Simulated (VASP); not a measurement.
# TePtS in VASP: notebook, part 2 of 2

VASP 6.6.1. The steps go on from the part before.

## (3) Single point, r2SCAN

This run uses another cell than the first one.

Contents of POSCAR:

```
TePtS
1.0
    3.7733890994      0.0000000000      0.0000000000
   -1.8866945497      3.2678508184      0.0000000000
    0.0000000000      0.0000000000     30.1057745008
Pt S Te
1 1 1
Direct
    0.0000000000      0.0000000000      0.3015163132
    0.3333333333      0.6666666667      0.3415035553
    0.6666666667      0.3333333333      0.2538180455
```

Contents of INCAR.step1:

```
  PREC = Accurate
  ENCUT = 520
  ISMEAR = 0
  SIGMA = 0.01
  LREAL = False
  LASPH = True
  NELM = 80
  LDIPOL = True
  IDIPOL = 3
  DIPOL = 0.5 0.5 0.299
  NBANDS = 18
  GGA = PE
  ALGO = Normal
  EDIFF = 1E-4
  LWAVE = True
  LCHARG = False
```

Contents of INCAR.step2:

```
  PREC = Accurate
  ENCUT = 520
  EDIFF = 1E-7
  ISMEAR = 0
  SIGMA = 0.01
  LREAL = False
  LASPH = True
  NELM = 80
  ALGO = Normal
  ISIF = 2
  LWAVE = False
  LCHARG = False
  LDIPOL = True
  IDIPOL = 3
  DIPOL = 0.5 0.5 0.299
  METAGGA = R2SCAN
  LMIXTAU = True
  NBANDS = 18
  ISTART = 1
```

Contents of KPOINTS:

```
regular mesh
0
Gamma
  12 12 1
```

Potentials or basis: VASP PAW PBE potentials, release 64 (Pt, S, Te).

On the command line:

```console
cat potpaw_PBE.64/Pt/POTCAR potpaw_PBE.64/S/POTCAR potpaw_PBE.64/Te/POTCAR > POTCAR
cp INCAR.step1 INCAR
mpirun -np 1 vasp_std > vasp.out
cp INCAR.step2 INCAR
mpirun -np 1 vasp_std > vasp.out
```

OUTCAR:

```text
PREC = Accurate
   ENCUT = 520
   EDIFF = 1E-7
   ISMEAR = 0
   LREAL = False
   LASPH = True
   NELM = 80
   ISIF = 2
   METAGGA = R2SCAN
   ISTART = 1

 ion  position               nearest neighbor table
   1  0.000  0.000  0.302-   2 2.49   2 2.49   2 2.49   3 2.61   3 2.61   3 2.61
   2  0.333  0.667  0.342-   1 2.49   1 2.49   1 2.49
   3  0.667  0.333  0.254-   1 2.61   1 2.61   1 2.61

  LATTYP: Found a hexagonal cell.
 ALAT       =     3.7733890994
 C/A-ratio  =     7.9784442335

  Lattice vectors:

 A1 = (   3.7733890994,   0.0000000000,   0.0000000000)
 A2 = (  -1.8866945497,   3.2678508184,   0.0000000000)
 A3 = (   0.0000000000,   0.0000000000,  30.1057745008)

Analysis of symmetry for initial positions (statically):
=====================================================================
 Subroutine PRICEL returns:
 Original cell was already a primitive cell.

 Routine SETGRP: Setting up the symmetry group for a
 hexagonal supercell.

 Subroutine GETGRP returns: Found  6 space group operations
 (whereof  6 operations were pure point group operations)
 out of a pool of 24 trial point group operations.

The static configuration has the point symmetry C_3v.

Analysis of symmetry for dynamics (positions and initial velocities):
=====================================================================
 Subroutine PRICEL returns:
 Original cell was already a primitive cell.

 Routine SETGRP: Setting up the symmetry group for a
 hexagonal supercell.

 Subroutine GETGRP returns: Found  6 space group operations
 (whereof  6 operations were pure point group operations)
 out of a pool of 24 trial point group operations.

The dynamic configuration has the point symmetry C_3v.

 Subroutine INISYM returns: Found  6 space group operations
 (whereof  6 operations are pure point group operations),
 and found     1 'primitive' translations

[... 115 lines left out ...]
   METAGGA = R2SCAN    functional components
   LHFCALC =     F    Hartree Fock is set to
   AEXX    =    0.0000 exact exchange contribution
   IVDW    =     0    specifies the selected vdW correction
   LEPSILON=     F    determine dielectric tensor
   LRPA    =     F    only Hartree local field effects (RPA)
 non-spin polarized calculation
 Gauss-broadening in eV      SIGMA  =   0.01
  energy-cutoff  :      520.00
  volume of cell :      371.23
 maximum number of plane-waves:     10031
 NGX is ok and might be reduce to    28
   NGX = 13   NGY = 13   NGZ =111

 number of electron      21.9999997 magnetization

 dipolmoment           0.000000      0.000000      0.107773 electrons x Angstroem

 Free energy of the ion-electron system (eV)
  ---------------------------------------------------
  ext. energy  EPLUGINS =         0.00000000
  ---------------------------------------------------
  free energy    TOTEN  =       -85.89933346 eV

  energy without entropy =      -85.89933346  energy(sigma->0) =      -85.89933346

 E-fermi :  -3.5376     XC(G=0):  -2.2586

 val. band max:       -3.6057706690   @ k =   0.1667   0.0833   0.0000
 cond. band min:      -2.5097440990   @ k =   0.3333   0.3333   0.0000
 fundamental gap:      1.0960265700
 Fermi energy:        -3.5376376087

 k-point     1 :       0.0000    0.0000    0.0000
  band No.  band energies     occupation
      1     -17.5543      2.00000
      2     -15.3866      2.00000
      3      -8.9843      2.00000
      4      -8.9843      2.00000
      5      -8.9068      2.00000
      6      -6.8347      2.00000
[... 376 lines left out ...]
      5      -8.4877      2.00000
      6      -7.3220      2.00000
[... 10 lines left out ...]
     17       5.1580      0.00000
     18       5.9537      0.00000

------------------------ aborting loop because EDIFF is reached ----------------------------------------

 vacuum level on the upper side and lower side of the slab       (xc-potential included)         0.761        -0.792

  FORCE on cell =-STRESS in cart. coord.  units (eV):
  Direction    XX          YY          ZZ          XY          YZ          ZX
  --------------------------------------------------------------------------------------
  -------------------------------------------------------------------------------------
  Total       -0.0613869     -0.0613869     -0.0615539      0.0000000     -0.0000000      0.0000000
  in kB       -0.2649371     -0.2649371     -0.2656579      0.0000000     -0.0000000      0.0000000
  external PRESSURE =      -0.2651774 kB  Pullay stress =       0.0000000 kB

 VOLUME and BASIS-vectors are now :
 -----------------------------------------------------------------------------
  energy-cutoff  :      520.00
  volume of cell :      371.23
      direct lattice vectors                 reciprocal lattice vectors
     3.773389099  0.000000000  0.000000000     0.265013751  0.153005761  0.000000000
    -1.886694550  3.267850818  0.000000000     0.000000000  0.306011521  0.000000000
     0.000000000  0.000000000 30.105774501     0.000000000  0.000000000  0.033216219

 POSITION                                       TOTAL-FORCE (eV/Angst)
 -----------------------------------------------------------------------------------
      0.00000      0.00000      9.07738        -0.000000      0.000000      0.008866
     -0.00000      2.17857     10.28123         0.000000     -0.000000     -0.021577
      1.88669      1.08928      7.64139        -0.000000     -0.000000      0.012711
 -----------------------------------------------------------------------------------
    total drift:                               -0.000001      0.000001     -0.000252

  FREE ENERGIE OF THE ION-ELECTRON SYSTEM (eV)
  ---------------------------------------------------
  free  energy   TOTEN  =       -85.8993334610 eV

  energy  without entropy=      -85.8993334610  energy(sigma->0) =      -85.89933346

 vacuum level on the upper side and lower side of the slab         2.969         1.388
```

Run time: 39 min. Hardware: 1 thread of Intel Xeon 8259CL, shared host; peak memory 0.57 GiB.

Results:

```
Free energy            : -85.8993 eV
Largest force          : 0.022 eV/Å
Band gap on the k mesh : 1.10 eV (least direct gap 1.57 eV)
```

Forces on the atoms (eV/Å):
```
Pt   0.000  0.000  0.009
S    0.000  0.000 -0.022
Te   0.000  0.000  0.013
```

Levels at points of the mesh, in eV from the valence-band top:
```
           k point  band 7  band 8  band 9  band 10  band 11  band 12  band 13  band 14  band 15  band 16
(0.00, 0.00, 0.00)   -3.23   -1.75   -0.44    -0.02    -0.02     3.14     3.14     4.54     5.24     5.69
(0.50, 0.00, 0.00)   -2.78   -2.66   -2.31    -1.94    -1.39     2.36     2.71     4.39     6.25     7.57
```

Caveat: the PAW data sets were made with another functional, which shifts forces and pressure a little; spin-orbit coupling is left out, which moves the levels of the heavy elements.

## (4) Single point, PBE (uniaxial y strain -1.0%)

Contents of INCAR:

```
ALGO = Normal
DIPOL = 0.5 0.5 0.299
EDIFF = 1E-6
ENCUT = 520
GGA = PE
IDIPOL = 3
ISIF = 2
ISMEAR = -1
LASPH = T
LCHARG = F
LDIPOL = T
LREAL = F
LWAVE = F
NBANDS = 18
NELM = 80
PREC = Accurate
SIGMA = 0.02
```

Contents of KPOINTS:

```
k-points
0
Gamma
  12 12 1
```

Contents of POSCAR:

```
TePtS
1.0
    3.7733890994      0.0000000000      0.0000000000
   -1.8866945497      3.2351723102      0.0000000000
    0.0000000000      0.0000000000     30.1057745008
Pt S Te
1 1 1
Direct
    0.0002160372      0.0004320743      0.3015766107
    0.3342626454      0.6685252909      0.3418158096
    0.6655213174      0.3310426348      0.2534454937
```

On the command line:

```console
cat potpaw_PBE.64/Pt/POTCAR potpaw_PBE.64/S/POTCAR potpaw_PBE.64/Te/POTCAR > POTCAR
mpirun -np 1 vasp_std > vasp.out
```

Run time: 14 min. Hardware: 1 thread of Intel Xeon 8259CL, shared host; peak memory 0.66 GiB.

The run converged. Its results:

- Free energy: -14.1836 eV
- Largest force: 0.231 eV/Å
- Band gap on the k mesh: 0.88 eV (least direct gap 1.40 eV)

Forces on the atoms (eV/Å):
```
Pt   0.000  0.001  0.211
S    0.000  0.003  0.020
Te   0.000 -0.004 -0.231
```

Levels at points of the mesh, in eV from the valence-band top:
```
           k point  band 8  band 9  band 10  band 11  band 12  band 13  band 14  band 15
(0.00, 0.00, 0.00)   -1.77   -0.53    -0.07     0.00     2.93     2.94     3.90     4.84
(0.50, 0.00, 0.00)   -2.61   -2.25    -1.86    -1.46     2.13     2.51     4.00     5.66
(0.00, 0.50, 0.00)   -2.60   -2.22    -1.94    -1.42     2.16     2.48     3.95     5.58
```

Caveat: the cell differs from its parent crystal (uniaxial y strain -1.0%); spin-orbit coupling is left out, which moves the levels of the heavy elements.

## (5) Overview

```csv
level,cell,smearing,gap on the mesh (eV),largest force (eV/Å)
r2SCAN,"a = 3.585, b = 3.585, c = 30.106 Å, angles 90.0, 90.0, 120.0°, 3 atoms, atomic positions A",gaussian 0.01 eV,0.57,0.01
r2SCAN,"a = 3.773, b = 3.773, c = 30.106 Å, angles 90.0, 90.0, 120.0°, 3 atoms, atomic positions B",gaussian 0.01 eV,1.10,0.02
PBE,"a = 3.773, b = 3.745, c = 30.106 Å, angles 90.0, 90.0, 120.2°, 3 atoms, atomic positions C",fermi-dirac 0.02 eV,0.88,0.23
```

Alike in all rows: task single point; potentials or basis VASP PAW PBE potentials, release 64 (Pt, S, Te); no spin polarisation; k mesh 12 × 12 × 1; cutoff (eV) 520.

Caveats: spin-orbit coupling is left out, which moves the levels of the heavy elements; the PAW data sets were made with another functional, which shifts forces and pressure a little (at least some runs).

Absolute energies hang on the potentials; compare differences alone.
